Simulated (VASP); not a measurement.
TbSbO4:

```
Tb Sb O
1.0
     2.66681   -4.21166    0.00000
     2.66681    4.21166    0.00000
     0.00000    0.00000    4.04033
Tb Sb O
1 1 4
Cartesian
  0.0000 0.0000 0.0000
  2.6668 0.0000 2.0202
  2.6668 1.3271 0.0000
  2.6668 -1.3271 0.0000
  1.3334 -2.1058 2.0202
  1.3334 2.1058 2.0202
```

The cell was generated, and may not be a known phase.

| Item | Value |
| --- | --- |
| Program | VASP 6.6.1 |
| Task | relaxation of cell and atoms |
| Functional | PBE |
| Potentials or basis | VASP PAW PBE potentials, release 64 (Tb_3, Sb, O), 4f in core |
| Cutoff | 600 eV |
| k mesh | 4 × 4 × 4 |
| Occupations | gaussian, width 0.1 eV |
| Spin | no spin polarisation |

At the start: pressure -18.1 GPa; volume 15.13 Å³/atom.

Q: How do energy, volume and symmetry change on relaxing?

A: Over 13 steps the energy falls by 945.3 meV/atom and the volume is 12.93 Å³/atom (-14.5 %); space group Cmmm (No. 65, to 0.1 Å) before and after.

The path:
| step | energy change (eV) | largest force (eV/Å) | pressure (GPa) | volume (Å³) |
| --- | --- | --- | --- | --- |
| 1 | 0.0000 | 1.1047 | -18.14 | 90.76 |
| 2 | -4.3402 | 1.3998 | 6.49 | 69.12 |
| 3 | -4.4252 | 1.7887 | 12.86 | 67.18 |
| 4 | -5.0962 | 0.0570 | 22.80 | 69.52 |
| 5 | -5.2302 | 1.1206 | 17.69 | 69.04 |
| 6 | -5.4584 | 0.8549 | -8.19 | 83.04 |
| 7 | -5.6446 | 0.3542 | -0.02 | 76.77 |
| 8 | -5.6679 | 0.0987 | -0.28 | 77.57 |
| 9 | -5.6707 | 0.0477 | -0.41 | 78.00 |
| 10 | -5.6708 | 0.0289 | -0.39 | 77.95 |
| 11 | -5.6713 | 0.0172 | 0.31 | 77.59 |
| 12 | -5.6714 | 0.0077 | 0.16 | 77.67 |
| 13 | -5.6720 | 0.0008 | 0.13 | 77.58 |

Final structure:
```
Tb Sb O
1.0
     2.92391   -3.07677    0.00000
     2.92391    3.07677    0.00000
     0.00000    0.00000    4.31199
Tb Sb O
1 1 4
Direct
  0.00000 0.00000 0.00000
  0.50000 0.50000 0.50000
  0.33738 0.66262 0.00000
  0.66262 0.33738 0.00000
  0.50000 0.00000 0.50000
  0.00000 0.50000 0.50000
```

Caveat: the k points lie up to 0.37 Å⁻¹ apart in the final cell, too coarse for converged energies and pressures of a metal; the run has no spin polarisation.

Cost: the PBE cell relaxation behind this (6 atoms in its input) needed 8.3 min of wall time on one MPI rank of AMD EPYC 7R13 (Zen 3). The command was `mpirun -np 1 vasp_std > vasp.out`. The host was shared, so the time is rough.
